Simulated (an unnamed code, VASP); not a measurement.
**One calculation of Nb2Te6Mo, two programs**

```
Nb Te Mo
1.0
     6.26771    0.00000    0.00000
    -3.13385    5.42799    0.00000
     0.00000    0.00000    7.83938
Nb Te Mo
2 6 1
Direct
  0.33333 0.66667 0.00000
  0.66667 0.33333 0.00000
  0.67094 0.00000 0.76398
  0.32906 0.32906 0.76398
  0.00000 0.67094 0.76398
  0.32906 0.00000 0.23602
  0.00000 0.32906 0.23602
  0.67094 0.67094 0.23602
  0.00000 0.00000 0.00000
```

Alike in both runs: task single point; functional PBE; k mesh 6 × 6 × 4; occupations gaussian, width 0.2 eV; no spin polarisation.

|  | VASP | unnamed code |
| --- | --- | --- |
| version | VASP 6.6.1 | unnamed code |
| potentials or method | VASP PAW PBE potentials, release 64 (Nb_sv, Te, Mo_sv) | scalar-relativistic, plane waves, PAW |
| plane-wave cutoff (eV) | 500 | 420 |
| valence electrons in the cell | 76 | 136 |

```csv
,VASP,unnamed code,unnamed code less VASP
gap on the k mesh at the Fermi level (eV),none,none,-
pressure (GPa),0.0,0.0,+0.06
"traceless stress, the component that is largest in VASP (GPa)",0.09,0.05,-0.032
rms of the force components (eV/Å),0.006,0.006,-0.0006
```

Atom by atom the forces differ by 0.003 eV/Å (rms over components). A gap of «none» marks a metal or a gap that the smearing closes. VASP's potentials hold 76 valence electrons a cell and the unnamed code's 136, so a difference there can come from the potentials and not from the codes.

Neither program's run includes spin-orbit coupling.

Cost of the runs:

|  | VASP | unnamed code |
| --- | --- | --- |
| wall time | not given | 11 s |
| run on | 1 core | 1 thread |
| processor | virtual AMD Turin | AMD EPYC 9R45 (Zen 5) |
| launch command | `mpirun -np 1 vasp_std > vasp.out` | `dft run input.yaml --threads 1 --pin off --max-ram 2560MiB --backend cpu --events-out ev --progress --plain --runs-dir out` |

Each run was timed once on a host shared with other jobs, which can slow it. A time includes anything else that the run computed. The unnamed code was a development build. These times show the scale of the cost.
